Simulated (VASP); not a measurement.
Set up this calculation in VASP 6.6.1, as the native input.

```
Task                   : single point
Functional             : r2SCAN
Potentials or basis    : VASP PAW PBE potentials, release 64 (Al, O)
Cutoff                 : 580 eV
k mesh                 : 2 × 2 × 1
Occupations            : methfessel-paxton, width 0.05 eV
Spin                   : no spin polarisation
Dipole correction      : no
Further INCAR settings : ALGO = Normal; EDIFF = 1e-06; NBANDS = 35
```

The system is Al2O3.

```
Al O
1.0
     5.76865    0.00000    0.00000
    -1.44216    2.49790    0.00000
     0.00000    0.00000    9.33675
Al O
4 6
Cartesian
  0.0448 0.0329 1.3892
  0.0822 -0.0746 8.0540
  2.7993 0.0813 1.3381
  2.8987 -0.0005 7.8931
  -0.0565 1.7177 2.0020
  1.4152 0.7207 0.0526
  0.0503 1.6002 7.3897
  2.8982 1.7490 1.9243
  4.2386 0.8404 -0.0197
  2.8965 1.6325 7.3232
```

The input as run:

POSCAR

```
Al2O3
1.0
    5.7686499000      0.0000000000      0.0000000000
   -1.4421624700      2.4978986800      0.0000000000
    0.0000000000      0.0000000000      9.3367544600
Al O
4 6
Direct
    0.0110594063      0.0131530555      0.1487843561
    0.0067788862     -0.0298606988      0.8626118460
    0.4934053443      0.0325453553      0.1433154321
    0.5024328412     -0.0002113777      0.8453749141
    0.1621163953      0.6876407813      0.2144210827
    0.3174684726      0.2885413271      0.0056353629
    0.1688687041      0.6406160557      0.7914651747
    0.6774441399      0.7001805213      0.2061014894
    0.8188826130      0.3364580024     -0.0021143321
    0.6654883101      0.6535429211      0.7843453559
```

INCAR.step1

```
  PREC = Accurate
  ENCUT = 580
  ISMEAR = 1
  SIGMA = 0.05
  LREAL = F
  LASPH = T
  NELM = 120
  NBANDS = 35
  GGA = PE
  ALGO = Normal
  EDIFF = 1E-5
  LWAVE = T
  LCHARG = F
  GGA_COMPAT = F
```

INCAR.step2

```
  PREC = Accurate
  ENCUT = 580
  EDIFF = 1E-6
  ISMEAR = 1
  SIGMA = 0.05
  LREAL = F
  LASPH = T
  NELM = 120
  ALGO = Normal
  ISIF = 2
  LWAVE = F
  LCHARG = F
  METAGGA = R2SCAN
  LMIXTAU = T
  NBANDS = 35
  ISTART = 1
  GGA_COMPAT = F
```

KPOINTS

```
Automatic mesh
0
Gamma
  2 2 1
```

Potentials or basis: VASP PAW PBE potentials, release 64 (Al, O).

Command:

```console
$ cat potpaw_PBE.64/Al/POTCAR potpaw_PBE.64/O/POTCAR > POTCAR
$ cp INCAR.step1 INCAR
$ mpirun -np 1 vasp_std > vasp.out
$ cp INCAR.step2 INCAR
$ mpirun -np 1 vasp_std > vasp.out
```

Results of the run:

```yaml
Pressure: 2.5 GPa
Largest_force: 2.536 eV/Å
Band_gap_on_the_k_mesh: 5.54 eV (least direct gap 5.85 eV)
```

Caveat: the k points lie up to 1.09 Å⁻¹ apart; the PAW data sets were made with another functional, which shifts forces and pressure a little; an odd mesh through Γ misses points on the zone boundary, where band edges can lie.

Wall time 110 s on 1 thread of Intel(R) Xeon(R) Platinum 8488C (Sapphire Rapids), on a shared host, peak memory 0.3 GiB.
